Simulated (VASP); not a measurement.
Wanted: the native input for a VASP 6.6.1 run.

* Task: single point
* Functional: LDA
* Potentials or basis: VASP PAW LDA potentials, release 64 (Si, Au)
* Cutoff: 500 eV
* k mesh: 6 × 6 × 6
* Occupations: methfessel-paxton, width 0.1 eV
* Spin: no spin polarisation
* Dipole correction: no
* Further INCAR settings: ALGO = Normal; EDIFF = 1e-06; NBANDS = 26

The structure of SiAu3 lies in POSCAR:

```
SiAu3
1.0
    0.0000000000      3.2857340000      3.2857340000
    3.2857340000      0.0000000000      3.2857340000
    3.2857340000      3.2857340000      0.0000000000
Si Au
1 3
Direct
    0.0000000000      0.0000000000      0.0000000000
    0.2500000000      0.2500000000      0.2500000000
    0.7500000000      0.7500000000      0.7500000000
    0.5000000000      0.5000000000      0.5000000000
```

The input as run:

INCAR

```
SYSTEM = SiAu3
ALGO = Normal
EDIFF = 1E-6
ENCUT = 500
GGA = CA
GGA_COMPAT = .FALSE.
ISIF = 2
ISMEAR = 1
LASPH = .TRUE.
LCHARG = .FALSE.
LREAL = .FALSE.
LWAVE = .FALSE.
NBANDS = 26
NELM = 120
PREC = Accurate
SIGMA = 0.1
```

KPOINTS

```
k-points
0
G
  6 6 6
  0 0 0
```

Potentials or basis: VASP PAW LDA potentials, release 64 (Si, Au).

The run is started by

```sh
$ cat potpaw_LDA.64/Si/POTCAR potpaw_LDA.64/Au/POTCAR > POTCAR
$ mpirun -np 1 vasp_std > vasp.out
```

Results of the run:

| Quantity | Value |
| --- | --- |
| Pressure | -10.1 GPa |
| Band gap on the k mesh | zero (an odd number of electrons rules out a gap without spin polarisation) |

Caveat: the cell stands under tension; spin-orbit coupling is left out, which moves the levels of the heavy elements.

Wall time 20 s on 1 thread of Intel Xeon 8481C (shared host), peak memory 0.18 GiB.
